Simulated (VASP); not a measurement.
# Al3GaN4 (Pm) in VASP: a series of runs, part 2 of 2

VASP 6.6.1.

## Step 3: Relaxation of cell and atoms, LDA

This run uses another cell than the first one, of 10.65 Å³/atom.

INCAR

```
SYSTEM = Al3GaN4
  ALGO = Normal
  EDIFF = 1E-6
  EDIFFG = -0.01
  ENCUT = 600
  IBRION = 2
  ISIF = 3
  ISMEAR = 0
  LASPH = .TRUE.
  LCHARG = .FALSE.
  LREAL = .FALSE.
  LWAVE = .FALSE.
  NELM = 100
  NSW = 80
  PREC = Accurate
  SIGMA = 0.02
```

KPOINTS

```
k-points
0
G
  6 8 4
  0 0 0
```

POSCAR

```
Al3GaN4
1.0
    5.0376935905      0.0000000000      0.0000000000
    0.0000000000      3.1254377800      0.0000000000
   -0.0033559659      0.0000000000      5.4111720837
Al Ga N
3 1 4
Direct
    0.5000987300      0.5000000000      0.1672803900
    0.0007635700      0.5000000000      0.8349643100
    0.0008865500      0.0000000000      0.3315828000
    0.4997148900      0.0000000000      0.6661637400
    0.1101354300      0.0000000000      0.6662955400
    0.1225865200      0.5000000000      0.1671738600
    0.6259035500      0.5000000000      0.8412775200
    0.6235097600      0.0000000000      0.3252628400
```

Potentials or basis: VASP PAW LDA potentials, release 64 (Al, Ga_d, N).

Launch:

```
cat potpaw_LDA.64/Al/POTCAR potpaw_LDA.64/Ga_d/POTCAR potpaw_LDA.64/N/POTCAR > POTCAR
mpirun -np 1 vasp_std > vasp.out
```

OUTCAR:

```text
SYSTEM = Al3GaN4
   EDIFF = 1E-6
   EDIFFG = -0.01
   ENCUT = 600
   IBRION = 2
   ISIF = 3
   ISMEAR = 0
   LASPH = .TRUE.
   LREAL = .FALSE.
   NELM = 100
   NSW = 80
   PREC = Accurate

 ion  position               nearest neighbor table
   1  0.500  0.500  0.167-   7 1.87   8 1.89   8 1.89   6 1.90   2 3.09   3 3.09   3 3.09   3 3.10
                             3 3.10   2 3.10   4 3.12   4 3.12   4 3.13   4 3.13
   2  0.001  0.500  0.835-   7 1.89   5 1.89   5 1.89   6 1.90   1 3.09   4 3.10   4 3.10   1 3.10
                             4 3.11   4 3.11   3 3.11   3 3.11   3 3.14   3 3.14
   3  0.001  0.000  0.332-   5 1.89   6 1.90   6 1.90   8 1.90   1 3.09   1 3.09   4 3.10   1 3.10
                             1 3.10   4 3.11   2 3.11   2 3.11   2 3.14   2 3.14
   4  0.500  0.000  0.666-   7 1.93   7 1.93   8 1.95   5 1.96   3 3.10   2 3.10   2 3.10   2 3.11
                             2 3.11   3 3.11   1 3.12   1 3.12   1 3.13   1 3.13
   5  0.110  0.000  0.666-   2 1.89   2 1.89   3 1.89   4 1.96
   6  0.123  0.500  0.167-   2 1.90   3 1.90   3 1.90   1 1.90
   7  0.626  0.500  0.841-   1 1.87   2 1.89   4 1.93   4 1.93
   8  0.624  0.000  0.325-   1 1.89   1 1.89   3 1.90   4 1.95

  LATTYP: Found a simple monoclinic cell.
 ALAT       =     5.0376935905
 B/A-ratio  =     0.6204104565
 C/A-ratio  =     1.0741370088
 COS(beta)  =    -0.0006201919

  Lattice vectors:

 A1 = (   5.0376935905,   0.0000000000,   0.0000000000)
[... 198 lines left out ...]
  Total       -1.8704997     -1.9623328     -1.9930666      0.0000000      0.0000000     -0.0159493
  in kB      -35.1750134    -36.9019485    -37.4799023      0.0000000      0.0000000     -0.2999291
  external PRESSURE =     -36.5189547 kB  Pullay stress =       0.0000000 kB
[... 239 lines left out ...]
--------------------------------------- Ionic step        7  -------------------------------------------

 number of electron      42.0000000 magnetization

 Free energy of the ion-electron system (eV)
  ---------------------------------------------------
  ext. energy  EPLUGINS =         0.00000000
  ---------------------------------------------------
  free energy    TOTEN  =       -63.18612635 eV

  energy without entropy =      -63.18612635  energy(sigma->0) =      -63.18612635

 E-fermi :   5.9800     XC(G=0): -11.5791

 val. band max:        5.8384130002   @ k =   0.0000   0.0000   0.0000
 cond. band min:       9.5886593214   @ k =   0.0000   0.0000   0.0000
 fundamental gap:      3.7502463213
 Fermi energy:         5.9800369554

 k-point     1 :       0.0000    0.0000    0.0000
  band No.  band energies     occupation
      1      -9.5132      2.00000
      2      -8.1642      2.00000
      3      -8.1066      2.00000
      4      -7.1187      2.00000
      5      -7.0751      2.00000
      6      -7.0165      2.00000
[... 685 lines left out ...]
     25      12.5239      0.00000
     26      14.3247      0.00000

 [... further k-points ...]

------------------------ aborting loop because EDIFF is reached ----------------------------------------

  FORCE on cell =-STRESS in cart. coord.  units (eV):
  Direction    XX          YY          ZZ          XY          YZ          ZX
  --------------------------------------------------------------------------------------
  -------------------------------------------------------------------------------------
  Total       -0.0556756     -0.0412580     -0.0461451      0.0000000      0.0000000      0.0015122
  in kB       -1.0658769     -0.7898613     -0.8834215      0.0000000      0.0000000      0.0289505
  external PRESSURE =      -0.9130532 kB  Pullay stress =       0.0000000 kB
[... 23 lines left out ...]
  FREE ENERGIE OF THE ION-ELECTRON SYSTEM (eV)
  ---------------------------------------------------
  free  energy   TOTEN  =       -63.1861263502 eV

  energy  without entropy=      -63.1861263502  energy(sigma->0) =      -63.18612635

 reached required accuracy - stopping structural energy minimisation
```

OSZICAR:

```text
N       E                     dE             d eps       ncg     rms          rms(c)
DAV:   1     0.382881948690E+03    0.38288E+03   -0.21504E+04  3682   0.222E+03
DAV:   2    -0.175478434016E+02   -0.40043E+03   -0.38611E+03  4360   0.522E+02
DAV:   3    -0.707196672951E+02   -0.53172E+02   -0.52105E+02  4194   0.157E+02
[... 51 lines left out ...]
       N       E                     dE             d eps       ncg     rms          rms(c)
DAV:   1    -0.631861673284E+02   -0.59853E-04   -0.26608E-03  3952   0.764E-01    0.469E-02
DAV:   2    -0.631861361336E+02    0.31195E-04   -0.28099E-04  5900   0.303E-01    0.199E-02
DAV:   3    -0.631861273469E+02    0.87867E-05   -0.25223E-05  5540   0.103E-01    0.717E-03
DAV:   4    -0.631861263502E+02    0.99671E-06   -0.87564E-06  4390   0.249E-02
   7 F= -.63186126E+02 E0= -.63186126E+02  d E =-.187789E-04
```

It took 5.1 min on 1 thread of AMD EPYC 9R45 (Zen 5), shared host; peak memory 0.28 GiB.

What came out:

| Quantity | Value |
| --- | --- |
| Free energy | -63.1861 eV |
| Relaxed volume | 10.46 Å³/atom |
| Relaxed cell | a = 5.008 Å, b = 3.107 Å, c = 5.378 Å, α = 90.00°, β = 90.04°, γ = 90.00° |
| Space group after relaxing (to 0.1 Å) | Pm (No. 6) |
| Energy gained by relaxing | 2.4 meV/atom |
| Ionic steps | 7 |
| Pressure after relaxing | -0.1 GPa |
| Largest force after relaxing | 0.005 eV/Å |
| Band gap on the k mesh | 3.75 eV |

Forces on the atoms (eV/Å):
```
Al  -0.003  0.000  0.001
Al  -0.002  0.000  0.004
Al   0.001  0.000 -0.003
Ga  -0.002  0.000  0.001
N   -0.001  0.000  0.001
N    0.003  0.000 -0.003
N    0.002  0.000 -0.004
N    0.002  0.000  0.003
```

The path:
| step | energy change (eV) | largest force (eV/Å) | pressure (GPa) | volume (Å³) |
| --- | --- | --- | --- | --- |
| 1 | 0.0000 | 0.1839 | -3.65 | 85.20 |
| 2 | -0.0026 | 0.0534 | 3.73 | 82.24 |
| 3 | -0.0189 | 0.0672 | 0.04 | 83.65 |
| 4 | -0.0189 | 0.0651 | 0.12 | 83.62 |
| 5 | -0.0192 | 0.0181 | 0.04 | 83.65 |
| 6 | -0.0192 | 0.0179 | 0.06 | 83.65 |
| 7 | -0.0193 | 0.0046 | -0.09 | 83.69 |

Final structure:
```
CELL_PARAMETERS angstrom
5.00799 0.00000 -0.00003
0.00000 3.10728 0.00000
-0.00337 0.00000 5.37803
ATOMIC_POSITIONS crystal
Al 0.50026 0.50000 0.16734
Al 0.00089 0.50000 0.83480
Al 0.00102 0.00000 0.33169
Ga 0.49935 0.00000 0.66620
N 0.11136 0.00000 0.66632
N 0.12246 0.50000 0.16717
N 0.62508 0.50000 0.84010
N 0.62317 0.00000 0.32637
```

A k mesh can miss the band edges.
